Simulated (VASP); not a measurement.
# Mg4O in VASP: further runs

The runs below take Mg4O through single point, with LDA.

Program: VASP 6.6.1. These are calculated values, not measurements. Logs are shortened: lines on timing, memory, paths and dates and some standing lists are left out, and cuts for length are marked.

## 1. The cell of the first run

The cell holds a slab with vacuum, 5 atoms: a = 3.147 Å, b = 5.039 Å, c = 20.585 Å, α = 90.00°, β = 90.00°, γ = 90.00°.

## 2. Single point, LDA

File INCAR:

```
SYSTEM = Mg4O
ALGO = Normal ; DIPOL = 0.5 0.5 0.318
EDIFF = 1E-6 ; ENCUT = 520
GGA_COMPAT = .False. ; IDIPOL = 3
ISIF = 2 ; ISMEAR = 0
LASPH = .True. ; LCHARG = .False.
LDIPOL = .True. ; LREAL = .False.
LWAVE = .False. ; NBANDS = 15
NELM = 120 ; NELMDL = -8
PREC = Accurate ; SIGMA = 0.1
```

File KPOINTS:

```
k-points
0
Gamma
  8 5 1
  0 0 0
```

File POSCAR:

```
Mg4O
1.0
    3.1466128697      0.0000000000      0.0000000000
    0.0000000000      5.0388886589      0.0000000000
    0.0000000000      0.0000000000     20.5846139733
Mg O
4 1
Direct
    0.0000000000      0.7500000000      0.1943198937
    0.5000000000      0.2500000000      0.2384474589
    0.5000000000      0.7500000000      0.3306067122
    0.0000000000      0.2500000000      0.3684603453
    0.3750000000      0.6250000000      0.4583332962
```

Potentials or basis: VASP PAW LDA potentials, release 64 (Mg, O).

On the command line:

```
$ cat potpaw_LDA.64/Mg/POTCAR potpaw_LDA.64/O/POTCAR > POTCAR
$ mpirun -np 1 vasp_std > vasp.out
```

OUTCAR:

```text
SYSTEM = Mg4O
   EDIFF = 1E-6
   ENCUT = 520
   ISIF = 2
   ISMEAR = 0
   LASPH = .True.
   LREAL = .False.
   NELM = 120
   NELMDL = -8
   PREC = Accurate

 ion  position               nearest neighbor table
   1  0.000  0.750  0.194-   2 3.11   2 3.11   2 3.11   2 3.11   3 3.22   3 3.22
   2  0.500  0.250  0.238-   4 3.10   4 3.10   1 3.11   1 3.11   1 3.11   1 3.11   3 3.15   3 3.15

   3  0.500  0.750  0.331-   5 2.73   4 3.07   4 3.07   4 3.07   4 3.07   2 3.15   2 3.15   1 3.22
                             1 3.22
   4  0.000  0.250  0.368-   3 3.07   3 3.07   3 3.07   3 3.07   2 3.10   2 3.10
   5  0.375  0.625  0.458-   3 2.73

  LATTYP: Found a simple orthorhombic cell.
 ALAT       =     3.1466128697
 B/A-ratio  =     1.6013691126
 C/A-ratio  =     6.5418323848

  Lattice vectors:

 A1 = (   3.1466128697,   0.0000000000,   0.0000000000)
 A2 = (   0.0000000000,   5.0388886589,   0.0000000000)
 A3 = (   0.0000000000,   0.0000000000,  20.5846139733)

Analysis of symmetry for initial positions (statically):
=====================================================================
 Subroutine PRICEL returns:
 Original cell was already a primitive cell.

 Routine SETGRP: Setting up the symmetry group for a
 simple orthorhombic supercell.

 Subroutine GETGRP returns: Found  1 space group operations
 (whereof  1 operations were pure point group operations)
 out of a pool of  8 trial point group operations.

The static configuration has the point symmetry C_1 .

Analysis of symmetry for dynamics (positions and initial velocities):
=====================================================================
 Subroutine PRICEL returns:
 Original cell was already a primitive cell.

 Routine SETGRP: Setting up the symmetry group for a
 simple orthorhombic supercell.

 Subroutine GETGRP returns: Found  1 space group operations
 (whereof  1 operations were pure point group operations)
 out of a pool of  8 trial point group operations.

The dynamic configuration has the point symmetry C_1 .

 Subroutine INISYM returns: Found  1 space group operations
 (whereof  1 operations are pure point group operations),
 and found     1 'primitive' translations

----------------------------------------------------------------------------------------

                                     Primitive cell

  volume of cell :     326.3779

  direct lattice vectors                    reciprocal lattice vectors
     3.146612870  0.000000000  0.000000000     0.317802043  0.000000000  0.000000000
     0.000000000  5.038888659  0.000000000     0.000000000  0.198456459  0.000000000
     0.000000000  0.000000000 20.584613973     0.000000000  0.000000000  0.048579973

  length of vectors
     3.146612870  5.038888659 20.584613973     0.317802043  0.198456459  0.048579973

  position of ions in fractional coordinates (direct lattice)
     0.000000000  0.750000000  0.194319894
     0.500000000  0.250000000  0.238447459
     0.500000000  0.750000000  0.330606712
     0.000000000  0.250000000  0.368460345
     0.375000000  0.625000000  0.458333296

  ion indices of the primitive-cell ions
   primitive index   ion index
                 1           1
                 2           2
                 3           3
                 4           4
                 5           5

----------------------------------------------------------------------------------------

 KPOINTS: k-points

Automatic generation of k-mesh.
 Grid dimensions read from file:
 generate k-points for:    8    5    1

 Generating k-lattice:

  Cartesian coordinates                     Fractional coordinates (reciprocal lattice)
     0.039725255  0.000000000  0.000000000     0.125000000  0.000000000  0.000000000
     0.000000000  0.039691292  0.000000000     0.000000000  0.200000000  0.000000000
     0.000000000  0.000000000  0.048579973     0.000000000  0.000000000  1.000000000

  Length of vectors
     0.039725255  0.039691292  0.048579973

  Shift w.r.t. Gamma in fractional coordinates (k-lattice)
     0.000000000  0.000000000  0.000000000

 Subroutine IBZKPT returns following result:
 ===========================================

 Found     21 irreducible k-points:

 Following reciprocal coordinates:
            Coordinates               Weight
  0.000000  0.000000  0.000000      1.000000
  0.125000  0.000000  0.000000      2.000000
  0.250000  0.000000  0.000000      2.000000
  0.375000  0.000000  0.000000      2.000000
  0.500000  0.000000  0.000000      1.000000
  0.000000  0.200000  0.000000      2.000000
[... 13 lines left out ...]
  0.375000 -0.400000  0.000000      2.000000
  0.500000  0.400000  0.000000      2.000000
   k-points           NKPTS =     21   k-points in BZ     NKDIM =     21   number of bands    NBANDS=     15
   number of dos      NEDOS =    301   number of ions     NIONS =      5
   total plane-waves  NPLWV = 153600
   dimension x,y,z NGX =    24 NGY =   40 NGZ =  160
   dimension x,y,z NGXF=    48 NGYF=   80 NGZF=  320
   ions per type =               4   1
   NGX,Y,Z   is equivalent  to a cutoff of  12.68, 13.20, 12.92 a.u.
   NGXF,Y,Z  is equivalent  to a cutoff of  25.36, 26.39, 25.84 a.u.
 SYSTEM =  Mg4O
   PREC   = accura    normal or accurate (medium, high low for compatibility)
   ISTART =      0    job   : 0-new  1-cont  2-samecut
   ICHARG =      2    charge: 1-file 2-atom 10-const
   ISPIN  =      1    spin polarized calculation?
   LNONCOLLINEAR =      F non collinear calculations
   LSORBIT =      F    spin-orbit coupling
   LASPH  =      T    aspherical Exc in radial PAW
   ENCUT  =  520.0 eV  38.22 Ry    6.18 a.u.   5.85  9.37 38.27*2*pi/ulx,y,z
   NELM   =    120;   NELMIN=  2; NELMDL= -8     # of ELM steps
   EDIFF  = 0.1E-05   stopping-criterion for ELM
   LREAL  =      F    real-space projection
   EDIFFG = 0.1E-04   stopping-criterion for IOM
   NSW    =      0    number of steps for IOM
   IBRION =     -1    ionic relax: 0-MD 1-quasi-New 2-CG
   NFREE  =      0    steps in history (QN), initial steepest desc. (CG)
   ISIF   =      2    stress and relaxation
   ISYM   =      2    0-nonsym 1-usesym 2-fastsym
   POTIM  = 0.5000    time-step for ionic-motion
   TEBEG  =    0.0;   TEEND  =   0.0 temperature during run
   PSTRESS=    0.0 pullay stress
   NELECT =      14.0000    total number of electrons
   NUPDOWN=      -1.0000    fix difference up-down
   EMIN   =  10.00;   EMAX   =-10.00  energy-range for DOS
   EFERMI =   0.00;   METHOD = LEGACY
   ISMEAR =     0;   SIGMA  =   0.10  broadening in eV -4-tet -1-fermi 0-gaus
   EFERMI_NEDOS =   21; number of points for ismear=-14 and -15
   IALGO  =     38    algorithm
   IMIX   =      4    mixing-type and parameters
     AMIX     =   0.40;   BMIX     =  1.00
     AMIX_MAG =   1.60;   BMIX_MAG =  1.00
  volume/ion in A,a.u.               =      65.28       440.50
  Fermi-wavevector in a.u.,A,eV,Ry     =   0.573074  1.082953  4.468338  0.328414
  Thomas-Fermi vector in A             =   1.614207
   LORBIT       =      0    0 simple, 1 ext, 2 COOP (PROOUT), +10 PAW based schemes
   GGA     = CA    functional components
   LHFCALC =     F    Hartree Fock is set to
   AEXX    =    0.0000 exact exchange contribution
   IVDW    =     0    specifies the selected vdW correction
   LEPSILON=     F    determine dielectric tensor
   LRPA    =     F    only Hartree local field effects (RPA)
 non-spin polarized calculation
 Gauss-broadening in eV      SIGMA  =   0.10
  energy-cutoff  :      520.00
  volume of cell :      326.38
 maximum number of plane-waves:      8852
 NGX is ok and might be reduce to    24

 number of electron      13.9999999 magnetization

 dipolmoment           0.000000      0.000000      0.401311 electrons x Angstroem

 Free energy of the ion-electron system (eV)
  ---------------------------------------------------
  ext. energy  EPLUGINS =         0.00000000
  ---------------------------------------------------
  free energy    TOTEN  =        -9.88332262 eV

  energy without entropy =       -9.84955561  energy(sigma->0) =       -9.86643912

 E-fermi :  -3.5139     XC(G=0):  -3.5705

 val. band max:       -3.5190128321   @ k =   0.1250   0.2000   0.0000
 cond. band min:      -3.5129621969   @ k =   0.0000   0.2000   0.0000
 fundamental gap:      0.0060506353
 Fermi energy:        -3.5138752893

 k-point     1 :       0.0000    0.0000    0.0000
  band No.  band energies     occupation
      1     -18.3509      2.00000
      2      -9.6934      2.00000
      3      -7.3232      2.00000
      4      -4.7352      2.00000
      5      -4.3984      2.00000
      6      -4.1082      2.00000
      7      -3.5897      1.71633
      8      -3.2702      0.00057
      9      -3.1940      0.00001
     10      -1.8937      0.00000
     11      -1.0497      0.00000
     12      -0.7509      0.00000
     13       0.3839      0.00000
     14       1.6732      0.00000
     15       1.8103      0.00000
[... 343 lines left out ...]
 k-point    21 :       0.5000    0.4000    0.0000
  band No.  band energies     occupation
      1     -18.1449      2.00000
      2      -5.2692      2.00000
      3      -5.1783      2.00000
      4      -4.6666      2.00000
      5      -4.4560      2.00000
      6      -4.0992      2.00000
      7      -3.8561      2.00000
      8      -3.6946      1.98942
      9      -2.4188      0.00000
     10      -2.2049      0.00000
     11      -1.4121      0.00000
     12      -1.2560      0.00000
     13       0.5004      0.00000
     14       0.7762      0.00000
     15       1.4962      0.00000

------------------------ aborting loop because EDIFF is reached ----------------------------------------

 vacuum level on the upper side and lower side of the slab       (xc-potential included)         2.226        -2.241

  FORCE on cell =-STRESS in cart. coord.  units (eV):
  Direction    XX          YY          ZZ          XY          YZ          ZX
  --------------------------------------------------------------------------------------
  -------------------------------------------------------------------------------------
  Total       -1.7208708     -3.1956088     -7.6944945     -0.3264090     -0.6604991     -0.0355503
  in kB       -8.4476913    -15.6871261    -37.7719907     -1.6023300     -3.2423657     -0.1745151
  external PRESSURE =     -20.6356027 kB  Pullay stress =       0.0000000 kB

 VOLUME and BASIS-vectors are now :
 -----------------------------------------------------------------------------
  energy-cutoff  :      520.00
  volume of cell :      326.38
      direct lattice vectors                 reciprocal lattice vectors
     3.146612870  0.000000000  0.000000000     0.317802043  0.000000000  0.000000000
     0.000000000  5.038888659  0.000000000     0.000000000  0.198456459  0.000000000
     0.000000000  0.000000000 20.584613973     0.000000000  0.000000000  0.048579973

 POSITION                                       TOTAL-FORCE (eV/Angst)
 -----------------------------------------------------------------------------------
      0.00000      3.77917      4.00000         0.002102     -0.014772      0.263556
      1.57331      1.25972      4.90835         0.016667      0.016214     -0.024733
      1.57331      3.77917      6.80541        -0.134764     -0.274297      1.284759
      0.00000      1.25972      7.58461         0.163872      0.750678      1.631535
      1.17998      3.14931      9.43461        -0.047877     -0.477822     -3.155117
 -----------------------------------------------------------------------------------
    total drift:                               -0.000084      0.000081      0.000368

  FREE ENERGIE OF THE ION-ELECTRON SYSTEM (eV)
  ---------------------------------------------------
  free  energy   TOTEN  =        -9.8833226218 eV

  energy  without entropy=       -9.8495556116  energy(sigma->0) =       -9.86643912

 vacuum level on the upper side and lower side of the slab         4.791         0.210
```

Wall time 2.9 min (1 thread of Intel Xeon 8481C, shared host); peak memory 0.35 GiB.

Results:

```yaml
Free_energy: -9.8833 eV
Largest_force: 3.191 eV/Å
Band_gap_on_the_k_mesh: zero (bands 7 and 8 overlap by 0.32 eV)
```

Forces on the atoms (eV/Å):
```
Mg   0.002 -0.015  0.264
Mg   0.017  0.016 -0.025
Mg  -0.135 -0.274  1.285
Mg   0.164  0.751  1.632
O   -0.048 -0.478 -3.155
```

## 3. Single point, LDA

File INCAR:

```
SYSTEM = Mg4O
PREC = Accurate ; ENCUT = 520
EDIFF = 1E-6 ; ISMEAR = 1
SIGMA = 0.1 ; LREAL = .FALSE.
LASPH = .TRUE. ; NELM = 120
ALGO = Normal ; ISIF = 2
LWAVE = .FALSE. ; LCHARG = .FALSE.
LDIPOL = .TRUE. ; IDIPOL = 3
DIPOL = 0.5 0.5 0.318 ; GGA = CA
NBANDS = 15 ; GGA_COMPAT = .FALSE.
NELMDL = -8
```

File KPOINTS:

```
regular mesh
0
G
  8 5 1
  0 0 0
```

POSCAR, as its differences from that of step 2:

```diff
@@ -12,2 +12,2 @@
     0.0000000000      0.2500000000      0.3684603453
-    0.3750000000      0.6250000000      0.4583332962
+    0.1250000000      0.3750000000      0.4583332962
```

Potentials or basis: VASP PAW LDA potentials, release 64 (Mg, O).

On the command line:

```
$ cat potpaw_LDA.64/Mg/POTCAR potpaw_LDA.64/O/POTCAR > POTCAR
$ mpirun -np 1 vasp_std > vasp.out
```

Run time: 3.2 min. Hardware: 1 thread of Intel Xeon 8481C, shared host; peak memory 0.35 GiB.

The run converged. Its results:

```
Free energy            : -10.6734 eV
Largest force          : 2.666 eV/Å
Band gap on the k mesh : zero (bands 7 and 8 overlap by 0.28 eV)
```

Forces on the atoms (eV/Å):
```
Mg   0.000 -0.006  0.279
Mg   0.008  0.006 -0.066
Mg  -0.073 -0.259  0.357
Mg  -0.022  0.435  2.088
O    0.088 -0.176 -2.658
```

Levels at points of the mesh, in eV from the Fermi level:
| k point | band 4 | band 5 | band 6 | band 7 | band 8 | band 9 | band 10 | band 11 |
| --- | --- | --- | --- | --- | --- | --- | --- | --- |
| (0.00, 0.00, 0.00) | -1.23 | -0.92 | -0.48 | -0.03 | 0.18 | 0.29 | 1.66 | 2.29 |
| (0.50, 0.00, 0.00) | -1.37 | -0.91 | -0.18 | 0.04 | 0.43 | 2.53 | 2.87 | 3.05 |

The gap in the log of VASP goes by the Fermi energy; the results here count the filled bands.